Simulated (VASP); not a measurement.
# Pt (Im-3m) in VASP: relaxation of cell and atoms with PBE

Aim: the relaxation of cell and atoms of Pt with PBE.

All numbers are computed with VASP 6.6.1; they aren't measurements. Logs are shortened: lines on timing, memory, paths and dates and some standing lists are left out, and cuts for length are marked.

### Step 1. The cell of the first run

The structure is cubic, space group Im-3m (No. 229). The conventional cell has a = 3.035 Å, b = 3.035 Å, c = 3.035 Å, α = 90.00°, β = 90.00°, γ = 90.00°. Pt (site symmetry m-3m) has 14 Pt at 2.63 to 3.04 Å within 3.5 Å.

This isn't the form of Pt at room conditions, which is fcc.

### Step 2. Relaxation of cell and atoms, PBE

INCAR reads:

```
SYSTEM = Pt
PREC = Accurate
ENCUT = 500
EDIFF = 1E-7
ISMEAR = -1
SIGMA = 0.05
LREAL = .False.
LASPH = .True.
NELM = 120
ALGO = Normal
ISIF = 3
LWAVE = .False.
LCHARG = .False.
GGA = PE
IBRION = 2
NSW = 100
EDIFFG = -0.005
GGA_COMPAT = .False.
NELMIN = 4
```

KPOINTS reads:

```
regular mesh
0
Gamma
  15 15 15
  0 0 0
```

POSCAR reads:

```
Pt
1.0
   -1.5175216965      1.5175216965      1.5175216965
    1.5175216965     -1.5175216965      1.5175216965
    1.5175216965      1.5175216965     -1.5175216965
Pt
1
Direct
    0.0000000000      0.0000000000      0.0000000000
```

Potentials or basis: VASP PAW PBE potentials, release 64 (Pt).

Run with:

```sh
> cat potpaw_PBE.64/Pt/POTCAR > POTCAR
> mpirun -np 1 vasp_std > vasp.out
```

OUTCAR:

```text
SYSTEM = Pt
   PREC = Accurate
   ENCUT = 500
   EDIFF = 1E-7
   ISMEAR = -1
   LREAL = .False.
   LASPH = .True.
   NELM = 120
   ISIF = 3
   GGA = PE
   IBRION = 2
   NSW = 100
   EDIFFG = -0.005
   NELMIN = 4

 ion  position               nearest neighbor table
   1  0.000  0.000  0.000-

  LATTYP: Found a body centered cubic cell.
 ALAT       =     3.0350433930

  Lattice vectors:

 A1 = (  -1.5175216965,   1.5175216965,   1.5175216965)
 A2 = (   1.5175216965,  -1.5175216965,   1.5175216965)
 A3 = (   1.5175216965,   1.5175216965,  -1.5175216965)

Analysis of symmetry for initial positions (statically):
=====================================================================
 Subroutine PRICEL returns:
 Original cell was already a primitive cell.

 Routine SETGRP: Setting up the symmetry group for a
 body centered cubic supercell.

 Subroutine GETGRP returns: Found 48 space group operations
 (whereof 48 operations were pure point group operations)
 out of a pool of 48 trial point group operations.

The static configuration has the point symmetry O_h .

Analysis of symmetry for dynamics (positions and initial velocities):
=====================================================================
 Subroutine PRICEL returns:
 Original cell was already a primitive cell.

 Routine SETGRP: Setting up the symmetry group for a
 body centered cubic supercell.

 Subroutine GETGRP returns: Found 48 space group operations
 (whereof 48 operations were pure point group operations)
 out of a pool of 48 trial point group operations.

The dynamic configuration has the point symmetry O_h .

 Subroutine INISYM returns: Found 48 space group operations
 (whereof 48 operations are pure point group operations),
 and found     1 'primitive' translations

----------------------------------------------------------------------------------------

                                     Primitive cell

  volume of cell :      13.9786

  direct lattice vectors                    reciprocal lattice vectors
    -1.517521697  1.517521697  1.517521697     0.000000000  0.329484581  0.329484581
     1.517521697 -1.517521697  1.517521697     0.329484581  0.000000000  0.329484581
     1.517521697  1.517521697 -1.517521697     0.329484581  0.329484581  0.000000000

  length of vectors
     2.628424680  2.628424680  2.628424680     0.465961563  0.465961563  0.465961563

  position of ions in fractional coordinates (direct lattice)
     0.000000000  0.000000000  0.000000000

  ion indices of the primitive-cell ions
   primitive index   ion index
                 1           1

----------------------------------------------------------------------------------------
[... 83 lines left out ...]
   EMIN   =  10.00;   EMAX   =-10.00  energy-range for DOS
   EFERMI =   0.00;   METHOD = LEGACY
   ISMEAR =    -1;   SIGMA  =   0.05  broadening in eV -4-tet -1-fermi 0-gaus
   EFERMI_NEDOS =   21; number of points for ismear=-14 and -15
   IALGO  =     38    algorithm
   IMIX   =      4    mixing-type and parameters
     AMIX     =   0.40;   BMIX     =  1.00
     AMIX_MAG =   1.60;   BMIX_MAG =  1.00
  volume/ion in A,a.u.               =      13.98        94.33
  Fermi-wavevector in a.u.,A,eV,Ry     =   1.464153  2.766849 29.167425  2.143745
  Thomas-Fermi vector in A             =   2.580163
   LORBIT       =      0    0 simple, 1 ext, 2 COOP (PROOUT), +10 PAW based schemes
   GGA     = PE    functional components
   LHFCALC =     F    Hartree Fock is set to
   AEXX    =    0.0000 exact exchange contribution
   IVDW    =     0    specifies the selected vdW correction
   LEPSILON=     F    determine dielectric tensor
   LRPA    =     F    only Hartree local field effects (RPA)
 conjugate gradient relaxation of ions
 non-spin polarized calculation
  energy-cutoff  :      500.00
  volume of cell :       13.98
 maximum number of plane-waves:       370
   NGX =  9   NGY =  9   NGZ =  9

--------------------------------------- Ionic step        1  -------------------------------------------

 number of electron      10.0000000 magnetization

 Free energy of the ion-electron system (eV)
  ---------------------------------------------------
  ext. energy  EPLUGINS =         0.00000000
  ---------------------------------------------------
  free energy    TOTEN  =        -5.81245790 eV

  energy without entropy =       -5.80804453  energy(sigma->0) =       -5.81025122

------------------------ aborting loop because EDIFF is reached ----------------------------------------

  FORCE on cell =-STRESS in cart. coord.  units (eV):
  Direction    XX          YY          ZZ          XY          YZ          ZX
  --------------------------------------------------------------------------------------
  -------------------------------------------------------------------------------------
  Total        3.5359207      3.5359207      3.5359207     -0.0000000      0.0000000      0.0000000
  in kB      405.2736643    405.2736643    405.2736643     -0.0000000      0.0000000      0.0000000
  external PRESSURE =     405.2736643 kB  Pullay stress =       0.0000000 kB
[... 57 lines left out ...]
--------------------------------------- Ionic step        3  -------------------------------------------

 number of electron      10.0000002 magnetization

 E-fermi :   9.8874     XC(G=0): -13.0903

 val. band max:        9.8653776414   @ k =  -0.2667   0.3333   0.1333
 cond. band min:       9.8929457453   @ k =   0.4667   0.0667   0.0000
 fundamental gap:      0.0275681039
 Fermi energy:         9.8874405537

 k-point     1 :       0.0000    0.0000    0.0000
  band No.  band energies     occupation
      1       0.5626      2.00000
      2       6.4854      2.00000
      3       6.4854      2.00000
      4       6.4854      2.00000
      5       8.8983      2.00000
      6       8.8983      2.00000
      7      26.9651      0.00000
      8      26.9651      0.00000
      9      26.9651      0.00000
[... 345 lines left out ...]
--------------------------------------- Ionic step        5  -------------------------------------------

 number of electron       9.9999999 magnetization

 Free energy of the ion-electron system (eV)
  ---------------------------------------------------
  ext. energy  EPLUGINS =         0.00000000
  ---------------------------------------------------
  free energy    TOTEN  =        -6.01346263 eV

  energy without entropy =       -6.00736408  energy(sigma->0) =       -6.01041336

 E-fermi :  10.2265     XC(G=0): -13.2061

 val. band max:       10.2174771733   @ k =   0.4667   0.0667   0.0000
 cond. band min:      10.2565585385   @ k =  -0.4000   0.4000   0.4000
 fundamental gap:      0.0390813652
 Fermi energy:        10.2264501686

 k-point     1 :       0.0000    0.0000    0.0000
  band No.  band energies     occupation
      1       0.7058      2.00000
      2       6.7235      2.00000
      3       6.7235      2.00000
      4       6.7235      2.00000
      5       9.2073      2.00000
      6       9.2073      2.00000
      7      27.3051      0.00000
      8      27.3051      0.00000
      9      27.3051      0.00000
[... 304 lines left out ...]
  FREE ENERGIE OF THE ION-ELECTRON SYSTEM (eV)
  ---------------------------------------------------
  free  energy   TOTEN  =        -6.0134626301 eV

  energy  without entropy=       -6.0073640837  energy(sigma->0) =       -6.01041336

 reached required accuracy - stopping structural energy minimisation
```

OSZICAR:

```text
N       E                     dE             d eps       ncg     rms          rms(c)
DAV:   1     0.352403868566E+02    0.35240E+02   -0.54737E+03  2288   0.101E+03
DAV:   2    -0.577828543418E+01   -0.41019E+02   -0.39241E+02  2314   0.185E+02
DAV:   3    -0.615675691627E+01   -0.37847E+00   -0.37697E+00  2497   0.181E+01
DAV:   4    -0.615805346958E+01   -0.12966E-02   -0.12965E-02  2350   0.111E+00
[... 43 lines left out ...]
DAV:   1    -0.601508329970E+01   -0.18240E-02   -0.36406E-02  2172   0.201E+00    0.260E-01
DAV:   2    -0.601351135796E+01    0.15719E-02   -0.50321E-03  2168   0.616E-01    0.958E-02
DAV:   3    -0.601345260280E+01    0.58755E-04   -0.33196E-04  2278   0.147E-01    0.585E-02
DAV:   4    -0.601346253251E+01   -0.99297E-05   -0.15933E-05  2304   0.309E-02    0.207E-03
DAV:   5    -0.601346263008E+01   -0.97574E-07   -0.14603E-07  2276   0.376E-03
   5 F= -.60134626E+01 E0= -.60104134E+01  d E =-.201005E+00
```

It took 45 s on 1 thread of Intel Xeon (Emerald Rapids), shared host; peak memory 0.14 GiB.

What came out:

```
Free energy                           : -6.0135 eV
Relaxed volume                        : 15.79 Å³/atom
Relaxed cell                          : a = 2.738 Å, b = 2.738 Å, c = 2.738 Å, α = 109.47°, β = 109.47°, γ = 109.47°
Space group after relaxing (to 0.1 Å) : Im-3m (No. 229)
Pressure after relaxing               : 0.0 GPa
Band gap on the k mesh                : zero (bands 5 and 6 overlap by 2.09 eV)
```

Final structure:
```
Pt
1.0
    -1.58057    1.58057    1.58057
     1.58057   -1.58057    1.58057
     1.58057    1.58057   -1.58057
Pt
1
Direct
  0.00000 0.00000 0.00000
```

Caveat: spin-orbit coupling is left out, which moves the levels of the heavy elements.

The gap in the log of VASP goes by the Fermi energy; the results here count the filled bands.